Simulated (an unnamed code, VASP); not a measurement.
## Ag in VASP and in the unnamed code

Contents of POSCAR:

```
Ag
1.0
   -1.6333287372      1.6333287372      1.6333287372
    1.6333287372     -1.6333287372      1.6333287372
    1.6333287372      1.6333287372     -1.6333287372
Ag
1
Direct
    0.0000000000      0.0000000000      0.0000000000
```

The input INCAR.step1:

```
SYSTEM = Ag
PREC = Accurate
ENCUT = 600
ISMEAR = 0
SIGMA = 0.1
LREAL = .False.
LASPH = .True.
NELM = 60
GGA = PE
ALGO = Normal
EDIFF = 1E-4
LWAVE = .True.
LCHARG = .False.
```

The input INCAR.step2:

```
SYSTEM = Ag
PREC = Accurate
ENCUT = 600
EDIFF = 1E-6
ISMEAR = 0
SIGMA = 0.1
LREAL = .False.
LASPH = .True.
NELM = 60
ALGO = Normal
ISIF = 3
LWAVE = .False.
LCHARG = .False.
METAGGA = R2SCAN
LMIXTAU = .True.
IBRION = 2
NSW = 100
EDIFFG = -0.01
ISTART = 1
```

File KPOINTS:

```
regular mesh
0
Gamma
  24 24 24
  0 0 0
```

Input for the unnamed code:

```yaml
crystal:
  lattice:
    - [-1.6333287372, 1.6333287372, 1.6333287372]
    - [1.6333287372, -1.6333287372, 1.6333287372]
    - [1.6333287372, 1.6333287372, -1.6333287372]
  atoms:
    - { symbol: Ag, position: [0.0, 0.0, 0.0] }
basis:
  ecutwfc: 500
kpoints:
  mp_grid: { grid: [24, 24, 24] }
hamiltonian:
  xc: r2scan
scf:
  occupations: { method: gaussian, width: 0.1 }
output:
  forces: true
  stress: true
  eigenvalues: true
relax:
  adjacent_minimum: "off"
  f_tol: 0.01
  max_steps: 80
  cell: { stress_tol: 0.05 }
```

Alike in both runs: task relaxation of cell and atoms; functional r2SCAN; k mesh 24 × 24 × 24; occupations gaussian, width 0.1 eV; no spin polarisation.

|  | VASP | unnamed code |
| --- | --- | --- |
| version | VASP 6.6.1 | unnamed code |
| potentials or method | VASP PAW PBE potentials, release 64 (Ag) | scalar-relativistic, plane waves, PAW |
| plane-wave cutoff (eV) | 600 | 500 |
| valence electrons in the cell | 11 | 19 |

The unnamed code gave:

| Quantity | Value |
| --- | --- |
| gap on the k mesh at the Fermi level, each at its own relaxed structure (eV) | none |
| relaxed volume (Å³/atom) | 17.45 |
| relaxed length of the cell vector where the two differ most in proportion (Å) | 2.830 |

**Question.** Which values does VASP return?

**Answer.** gap on the k mesh at the Fermi level, each at its own relaxed structure (eV): none; relaxed volume (Å³/atom): 17.46; relaxed length of the cell vector where the two differ most in proportion (Å): 2.831.

VASP's potentials were made for PBE, not for r2SCAN. A gap of «none» marks a metal or a gap that the smearing closes. VASP's potentials hold 11 valence electrons a cell and the unnamed code's 19, so a difference there can come from the potentials and not from the codes.
